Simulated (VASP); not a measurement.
# InAs in VASP: further runs, part 2 of 2

VASP 6.6.1.

## 4. Single point, r2SCAN50

This run uses another cell than the first one, of 28.21 Å³/atom, 0.943 times its volume.

Input file POSCAR:

```
InAs
1.0
    4.7312200000      0.0000000000      0.0000000000
   -2.3656100000      4.0973600000      0.0000000000
    0.0000000000      0.0000000000      2.9108900000
In As
1 1
Direct
    0.0000000000      0.0000000000      0.0000000000
    0.6666700000      0.3333300000      0.0000000000
```

Input file INCAR.step1:

```
PREC = Accurate
ENCUT = 520
EDIFF = 1E-5
ISMEAR = -1
SIGMA = 0.05
LREAL = False
LASPH = True
NELM = 80
ALGO = Normal
ISIF = 2
LWAVE = True
NBANDS = 16
GGA = PE
```

Input file INCAR.step2:

```
PREC = Accurate
ENCUT = 520
EDIFF = 1E-6
ISMEAR = -1
SIGMA = 0.05
LREAL = False
LASPH = True
NELM = 80
ALGO = Normal
ISIF = 2
LWAVE = False
LCHARG = True
METAGGA = R2SCAN
LHFCALC = True
AEXX = 0.5
LMIXTAU = True
PRECFOCK = Normal
LELF = True
LVHAR = True
NBANDS = 16
ISTART = 1
```

Input file KPOINTS:

```
Automatic mesh
0
Gamma
  4 4 5
```

Potentials or basis: VASP PAW PBE potentials, release 64 (In_d, As).

Started as:

```console
> cat potpaw_PBE.64/In_d/POTCAR potpaw_PBE.64/As/POTCAR > POTCAR
> cp INCAR.step1 INCAR
> mpirun -np 1 vasp_std > vasp.out
> cp INCAR.step2 INCAR
> mpirun -np 1 vasp_std > vasp.out
```

OUTCAR:

```text
PREC = Accurate
   ENCUT = 520
   EDIFF = 1E-6
   ISMEAR = -1
   LREAL = False
   LASPH = True
   NELM = 80
   ISIF = 2
   METAGGA = R2SCAN
   LHFCALC = True
   AEXX = 0.5
   PRECFOCK = Normal
   ISTART = 1

 ion  position               nearest neighbor table
   1  0.000  0.000  0.000-   2 2.73   2 2.73   2 2.73
   2  0.667  0.333  0.000-   1 2.73   1 2.73   1 2.73

  LATTYP: Found a hexagonal cell.
 ALAT       =     4.7312200000
 C/A-ratio  =     0.6152514573

  Lattice vectors:

 A1 = (   4.7312200000,   0.0000000000,   0.0000000000)
 A2 = (  -2.3656100000,   4.0973600000,   0.0000000000)
 A3 = (   0.0000000000,   0.0000000000,   2.9108900000)

Analysis of symmetry for initial positions (statically):
=====================================================================
 Subroutine PRICEL returns:
 Original cell was already a primitive cell.

 Routine SETGRP: Setting up the symmetry group for a
 hexagonal supercell.

 Subroutine GETGRP returns: Found  4 space group operations
 (whereof  4 operations were pure point group operations)
 out of a pool of 24 trial point group operations.

The static configuration has the point symmetry C_2v.

Analysis of symmetry for dynamics (positions and initial velocities):
=====================================================================
 Subroutine PRICEL returns:
 Original cell was already a primitive cell.

 Routine SETGRP: Setting up the symmetry group for a
 hexagonal supercell.

 Subroutine GETGRP returns: Found  4 space group operations
 (whereof  4 operations were pure point group operations)
 out of a pool of 24 trial point group operations.

The dynamic configuration has the point symmetry C_2v.

 Subroutine INISYM returns: Found  4 space group operations
 (whereof  4 operations are pure point group operations),
 and found     1 'primitive' translations

----------------------------------------------------------------------------------------

                                     Primitive cell

  volume of cell :      56.4291

  direct lattice vectors                    reciprocal lattice vectors
     4.731220000  0.000000000  0.000000000     0.211361974  0.122029795  0.000000000
    -2.365610000  4.097360000  0.000000000     0.000000000  0.244059590  0.000000000
     0.000000000  0.000000000  2.910890000     0.000000000  0.000000000  0.343537544

  length of vectors
     4.731220000  4.731222848  2.910890000     0.244059737  0.244059590  0.343537544

  position of ions in fractional coordinates (direct lattice)
     0.000000000  0.000000000  0.000000000
     0.666670000  0.333330000  0.000000000

  ion indices of the primitive-cell ions
   primitive index   ion index
                 1           1
                 2           2

----------------------------------------------------------------------------------------

 KPOINTS: Automatic mesh

Automatic generation of k-mesh.
 Grid dimensions read from file:
 generate k-points for:    4    4    5

 Generating k-lattice:

  Cartesian coordinates                     Fractional coordinates (reciprocal lattice)
     0.052840494  0.030507449  0.000000000     0.250000000  0.000000000  0.000000000
     0.000000000  0.061014897  0.000000000     0.000000000  0.250000000  0.000000000
     0.000000000  0.000000000  0.068707509     0.000000000  0.000000000  0.200000000

  Length of vectors
     0.061014934  0.061014897  0.068707509

  Shift w.r.t. Gamma in fractional coordinates (k-lattice)
     0.000000000  0.000000000  0.000000000

 Subroutine IBZKPT returns following result:
 ===========================================

 Found     21 irreducible k-points:

 Following reciprocal coordinates:
            Coordinates               Weight
  0.000000  0.000000  0.000000      1.000000
  0.250000 -0.000000  0.000000      4.000000
 -0.250000  0.250000  0.000000      2.000000
  0.500000 -0.000000  0.000000      2.000000
  0.500000  0.500000  0.000000      1.000000
  0.250000  0.250000  0.000000      2.000000
[... 13 lines left out ...]
  0.250000  0.250000  0.400000      4.000000
 -0.250000  0.500000  0.400000      8.000000
   k-points           NKPTS =     21   k-points in BZ     NKDIM =     80   number of bands    NBANDS=     16
   number of dos      NEDOS =    301   number of ions     NIONS =      2
   total plane-waves  NPLWV =  31104
   dimension x,y,z NGX =    36 NGY =   36 NGZ =   24
   dimension x,y,z NGXF=    72 NGYF=   72 NGZF=   48
   ions per type =               1   1
   NGX,Y,Z   is equivalent  to a cutoff of  12.65, 12.65, 13.71 a.u.
   NGXF,Y,Z  is equivalent  to a cutoff of  25.30, 25.30, 27.41 a.u.
 SYSTEM =  unknown system
   PREC   = accura    normal or accurate (medium, high low for compatibility)
   ISTART =      1    job   : 0-new  1-cont  2-samecut
   ICHARG =      0    charge: 1-file 2-atom 10-const
   ISPIN  =      1    spin polarized calculation?
   LNONCOLLINEAR =      F non collinear calculations
   LSORBIT =      F    spin-orbit coupling
   LASPH  =      T    aspherical Exc in radial PAW
   ENCUT  =  520.0 eV  38.22 Ry    6.18 a.u.   8.80  8.80  5.41*2*pi/ulx,y,z
   NELM   =     80;   NELMIN=  2; NELMDL=  0     # of ELM steps
   EDIFF  = 0.1E-05   stopping-criterion for ELM
   LREAL  =      F    real-space projection
   EDIFFG = 0.1E-04   stopping-criterion for IOM
   NSW    =      0    number of steps for IOM
   IBRION =     -1    ionic relax: 0-MD 1-quasi-New 2-CG
   NFREE  =      0    steps in history (QN), initial steepest desc. (CG)
   ISIF   =      2    stress and relaxation
   ISYM   =      3    0-nonsym 1-usesym 2-fastsym
   POTIM  = 0.5000    time-step for ionic-motion
   TEBEG  =    0.0;   TEEND  =   0.0 temperature during run
   PSTRESS=    0.0 pullay stress
   NELECT =      18.0000    total number of electrons
   NUPDOWN=      -1.0000    fix difference up-down
   EMIN   =  10.00;   EMAX   =-10.00  energy-range for DOS
   EFERMI =   0.00;   METHOD = LEGACY
   ISMEAR =    -1;   SIGMA  =   0.05  broadening in eV -4-tet -1-fermi 0-gaus
   EFERMI_NEDOS =   21; number of points for ismear=-14 and -15
   IALGO  =     38    algorithm
   IMIX   =      1    mixing-type and parameters
     AMIX     =   0.40;   BMIX     =  1.00
     AMIX_MAG =   1.60;   BMIX_MAG =  1.00
  volume/ion in A,a.u.               =      28.21       190.40
  Fermi-wavevector in a.u.,A,eV,Ry     =   1.118574  2.113798 17.023710  1.251207
  Thomas-Fermi vector in A             =   2.255206
   LORBIT       =      0    0 simple, 1 ext, 2 COOP (PROOUT), +10 PAW based schemes
   METAGGA = R2SCAN    functional components
   LHFCALC =     T    Hartree Fock is set to
   PRECFOCK=normal    Normal, Fast or Accurate (Low or Medium for compatibility)
   ENCUT4O =  -1.0   cutoff for four orbital integrals eV
   NKREDX  =     1    reduce k-point grid by
   NKREDY  =     1    reduce k-point grid by
   NKREDZ  =     1    reduce k-point grid by
   AEXX    =    0.5000 exact exchange contribution
   HFSCREEN=    0.0000 screening length (either q_TF or 0.3 A-1)
   HFSCREENC=   0.0000 screening length for correlation (either q_TF or 0.3 A-1)
   ENCUTFOCK=  -1.0 apply spherical cutoff to Coloumb kernel
   IVDW    =     0    specifies the selected vdW correction
   LEPSILON=     F    determine dielectric tensor
   LRPA    =     F    only Hartree local field effects (RPA)
 non-spin polarized calculation
  energy-cutoff  :      520.00
  volume of cell :       56.43
 maximum number of plane-waves:      1541
  NGX = 28; NGY = 28; NGZ = 18

 number of electron      17.9999995 magnetization

 Free energy of the ion-electron system (eV)
  ---------------------------------------------------
  ext. energy  EPLUGINS =         0.00000000
  ---------------------------------------------------
  free energy    TOTEN  =       -26.62909191 eV

  energy without entropy =      -26.62562464  energy(sigma->0) =      -26.62735828

 E-fermi :   4.2702     XC(G=0):  -5.5009

 val. band max:        4.2702017581   @ k =   0.2500   0.2500   0.4000
 cond. band min:       5.2908496025   @ k =  -0.2500   0.2500   0.4000
 fundamental gap:      1.0206478445
 Fermi energy:         4.2702066777

 k-point     1 :       0.0000    0.0000    0.0000
  band No.  band energies     occupation
      1     -15.5653      2.00000
      2     -15.0877      2.00000
      3     -15.0875      2.00000
      4     -14.7711      2.00000
      5     -14.7705      2.00000
      6     -12.1391      2.00000
[... 376 lines left out ...]
      3     -15.0667      2.00000
      4     -15.0016      2.00000
      5     -14.7182      2.00000
      6      -8.6744      2.00000
[... 8 lines left out ...]
     15      15.6740      0.00000
     16      16.4885      0.00000

------------------------ aborting loop because EDIFF is reached ----------------------------------------

  FORCE on cell =-STRESS in cart. coord.  units (eV):
  Direction    XX          YY          ZZ          XY          YZ          ZX
  --------------------------------------------------------------------------------------
  -------------------------------------------------------------------------------------
  Total       -0.1612279     -0.0964880     -1.9039302      0.0560666      0.0000000      0.0000000
  in kB       -4.5777052     -2.7395593    -54.0578213      1.5918862      0.0000000      0.0000000
  external PRESSURE =     -20.4583620 kB  Pullay stress =       0.0000000 kB

 VOLUME and BASIS-vectors are now :
 -----------------------------------------------------------------------------
  energy-cutoff  :      520.00
  volume of cell :       56.43
      direct lattice vectors                 reciprocal lattice vectors
     4.731220000  0.000000000  0.000000000     0.211361974  0.122029795  0.000000000
    -2.365610000  4.097360000  0.000000000     0.000000000  0.244059590  0.000000000
     0.000000000  0.000000000  2.910890000     0.000000000  0.000000000  0.343537544

 POSITION                                       TOTAL-FORCE (eV/Angst)
 -----------------------------------------------------------------------------------
      0.00000      0.00000      0.00000        -0.042894      0.024765      0.000000
      2.36563      1.36577      0.00000         0.042894     -0.024765      0.000000
 -----------------------------------------------------------------------------------
    total drift:                               -0.000962      0.000531     -0.000001

  FREE ENERGIE OF THE ION-ELECTRON SYSTEM (eV)
  ---------------------------------------------------
  free  energy   TOTEN  =       -26.6290919063 eV

  energy  without entropy=      -26.6256246441  energy(sigma->0) =      -26.62735828
```

Run time: 13 min. Hardware: 1 thread of Intel Xeon 6975P-C (Granite Rapids), shared host; peak memory 0.19 GiB.

What came out:

```
Free energy            : -26.6291 eV
Pressure               : -2.0 GPa
Largest force          : 0.050 eV/Å
Band gap on the k mesh : zero (band 9 reaches 6.11 eV, above the bottom of band 10 at 2.90 eV)
```

Forces on the atoms (eV/Å):
```
In  -0.043  0.025  0.000
As   0.043 -0.025  0.000
```

Caveat: the k points lie up to 0.43 Å⁻¹ apart; the PAW data sets were made with another functional, which shifts forces and pressure a little; spin-orbit coupling is left out, which moves the levels of the heavy elements.

## 5. Single point, PBE (atoms moved at random)

Input file INCAR:

```
PREC     = Accurate       # precision mode
ENCUT    = 520            # plane-wave cutoff, eV
EDIFF    = 1E-6           # SCF threshold, eV
ISMEAR   = -1             # smearing method
SIGMA    = 0.05           # smearing width, eV
LREAL    = F              # projectors in reciprocal space
LASPH    = T              # aspherical terms in the spheres
NELM     = 60             # most SCF steps
ALGO     = Normal         # electronic algorithm
ISIF     = 2              # what is computed and relaxed
LWAVE    = F              # write WAVECAR
LCHARG   = T              # write CHGCAR
GGA      = PE             # functional
LELF     = T              # ELF
LVHAR    = T            
NBANDS   = 16             # bands
```

Input file KPOINTS:

```
Automatic mesh
0
Gamma
  7 7 9
```

Input file POSCAR:

```
InAs
1.0
    4.7312200000      0.0000000000      0.0000000000
   -2.3656100000      4.0973600000      0.0000000000
    0.0000000000      0.0000000000      2.9108900000
In As
1 1
Direct
   -0.0054930000     -0.0124610000     -0.0164590000
    0.6730470000      0.3362680000      0.0108540000
```

Started as:

```console
> cat potpaw_PBE.64/In_d/POTCAR potpaw_PBE.64/As/POTCAR > POTCAR
> mpirun -np 1 vasp_std > vasp.out
```

Run time: 1.7 min. Hardware: 1 thread of AMD EPYC 7R13, shared host; peak memory 0.34 GiB.

The run converged. Its results:

```yaml
Free_energy: -6.8650 eV
Pressure: 2.1 GPa
Largest_force: 0.403 eV/Å
Band_gap_on_the_k_mesh: zero (band 9 reaches 5.89 eV, above the bottom of band 10 at 3.73 eV)
```

Forces in eV/Å, atoms in the order of the input:
```
In   0.098  0.391  0.003
As  -0.098 -0.391 -0.003
```

Stress tensor (GPa, compression positive):
```
 0.42 -0.43 -0.02
-0.43  3.35 -0.08
-0.02 -0.08  2.56
```

Levels at points of the mesh, in eV from the Fermi level:
```
           k point  band 7  band 8  band 9  band 10  band 11  band 12
(0.00, 0.00, 0.00)   -4.02   -2.57   -2.28     1.94     2.33     4.15
```

Caveat: the cell differs from its parent crystal (atoms moved at random); spin-orbit coupling is left out, which moves the levels of the heavy elements.

## 6. Single point, PBE

This run uses another cell than the first one, of 28.21 Å³/atom, 0.943 times its volume.

Input file INCAR:

```
  PREC = Accurate
  ENCUT = 500
  EDIFF = 1E-6
  ISMEAR = -1
  SIGMA = 0.03
  LREAL = F
  LASPH = T
  NELM = 120
  ALGO = Normal
  ISIF = 2
  LWAVE = F
  LCHARG = F
  GGA = PE
  NBANDS = 16
  GGA_COMPAT = F
```

Input file KPOINTS:

```
Automatic mesh
0
Gamma
  4 4 5
```

Input file POSCAR:

```
InAs
1.0
    4.7312200000      0.0000000000      0.0000000000
   -2.3656100000      4.0973600000      0.0000000000
    0.0000000000      0.0000000000      2.9108900000
In As
1 1
Direct
    0.0000000000      0.0000000000      0.0000000000
    0.6666700000      0.3333300000      0.0000000000
```

Potentials or basis: VASP PAW PBE potentials, release 64 (In_d, As).

Started as:

```console
> cat potpaw_PBE.64/In_d/POTCAR potpaw_PBE.64/As/POTCAR > POTCAR
> mpirun -np 1 vasp_std > vasp.out
```

Run time: 21 s. Hardware: 1 thread of AMD EPYC 7R43 (Zen 3), shared host; peak memory 0.14 GiB.

The run converged. Its results:

```
Free energy            : -6.7501 eV
Pressure               : 2.0 GPa
Band gap on the k mesh : zero (band 9 reaches 5.26 eV, above the bottom of band 10 at 3.92 eV)
```

Stress tensor (GPa, compression positive):
```
 3.37  0.00  0.00
 0.00  3.37  0.00
 0.00  0.00 -0.60
```

Levels at points of the mesh, in eV from the Fermi level:
```
           k point  band 5  band 6  band 7  band 8  band 9  band 10  band 11  band 12  band 13  band 14
(0.00, 0.00, 0.00)  -14.28  -12.51   -4.14   -2.63   -2.63     2.02     2.02     3.81     5.28     9.33
(0.50, 0.00, 0.00)  -14.28  -11.77   -7.28   -3.57   -1.04     4.15     4.38     5.74     7.06     8.81
(0.50, 0.50, 0.00)  -14.28  -11.77   -7.28   -3.57   -1.04     4.15     4.38     5.74     7.06     8.81
```

Caveat: the k points lie up to 0.43 Å⁻¹ apart; spin-orbit coupling is left out, which moves the levels of the heavy elements.

## 7. Summary

```csv
level,cell,k mesh,cutoff (eV),smearing,grid for exact exchange (PRECFOCK),share of exact exchange,screening parameter,gap on the mesh (eV),pressure (GPa),largest force (eV/Å)
PBE,"a = 4.824, b = 4.824, c = 2.968 Å, angles 90.0, 90.0, 120.0°, 2 atoms",7 × 7 × 9,520,fermi-dirac 0.05 eV,-,-,-,none,-0.6,-
PBE-based screened hybrid,"a = 4.731, b = 4.731, c = 2.911 Å, angles 90.0, 90.0, 120.0°, 2 atoms",4 × 4 × 5,520,fermi-dirac 0.05 eV,Normal,0.25,0.3 1/Å,none,0.4,-
r2SCAN50,"a = 4.731, b = 4.731, c = 2.911 Å, angles 90.0, 90.0, 120.0°, 2 atoms",4 × 4 × 5,520,fermi-dirac 0.05 eV,Normal,-,-,none,-2.0,0.05
PBE,"a = 4.731, b = 4.731, c = 2.911 Å, angles 90.0, 90.0, 120.0°, 2 atoms",7 × 7 × 9,520,fermi-dirac 0.05 eV,-,-,-,none,2.1,0.40
PBE,"a = 4.731, b = 4.731, c = 2.911 Å, angles 90.0, 90.0, 120.0°, 2 atoms",4 × 4 × 5,500,fermi-dirac 0.03 eV,-,-,-,none,2.0,-
```

Alike in all rows: task single point; potentials or basis VASP PAW PBE potentials, release 64 (In_d, As); no spin polarisation.

Caveats: some runs use coarse meshes; spin-orbit coupling is left out, which moves the levels of the heavy elements; the PAW data sets were made with another functional, which shifts forces and pressure a little (some runs).

Absolute energies hang on the potentials; compare differences alone.
